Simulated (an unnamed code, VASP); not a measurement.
# One calculation of KCl2, two programs

```
K Cl
1.0
     2.63140    1.51924    4.59269
    -2.63140    1.51924    4.59269
     0.00000   -3.03848    4.59269
K Cl
1 2
Direct
  0.50000 0.50000 0.50000
  0.79644 0.79644 0.79644
  0.20356 0.20356 0.20356
```

Alike in both runs: task relaxation of cell and atoms; functional PBE; k mesh 6 × 6 × 6; occupations gaussian, width 0.1 eV; no spin polarisation.

```csv
,VASP,unnamed code
version,VASP 6.6.1,unnamed code
potentials or method,"VASP PAW PBE potentials, release 64 (K_sv, Cl)","scalar-relativistic, plane waves, PAW"
plane-wave cutoff (eV),600,420
valence electrons in the cell,23,23
```

VASP gave:

```
gap on the k mesh at the Fermi level, each at its own relaxed structure (eV)  : none
relaxed volume (Å³/atom)                                                      : 31.60
relaxed length of the cell vector where the two differ most in proportion (Å) : 4.776
```

**Question.** What did the unnamed code give for the same quantities?

**Answer.** gap on the k mesh at the Fermi level, each at its own relaxed structure (eV): none; relaxed volume (Å³/atom): 31.37; relaxed length of the cell vector where the two differ most in proportion (Å): 4.756.

A gap of «none» marks a metal or a gap that the smearing closes.

Run times:

|  | VASP | unnamed code |
| --- | --- | --- |
| wall time | not given | 32 s |
| run on | 1 core | 1 thread |
| processor | Intel Xeon 6975P-C (Granite Rapids) | Intel Xeon at 2.7 GHz |
| launch command | `mpirun -np 1 vasp_std > vasp.out` | `dft run input.yaml --threads 1 --pin off --max-ram 2560MiB --backend cpu --events-out ev --progress --plain --runs-dir out` |

Each run was timed once on a shared host, so it is rough. The unnamed code's time covers its whole relaxation, of 9 steps. The unnamed code was a development build.
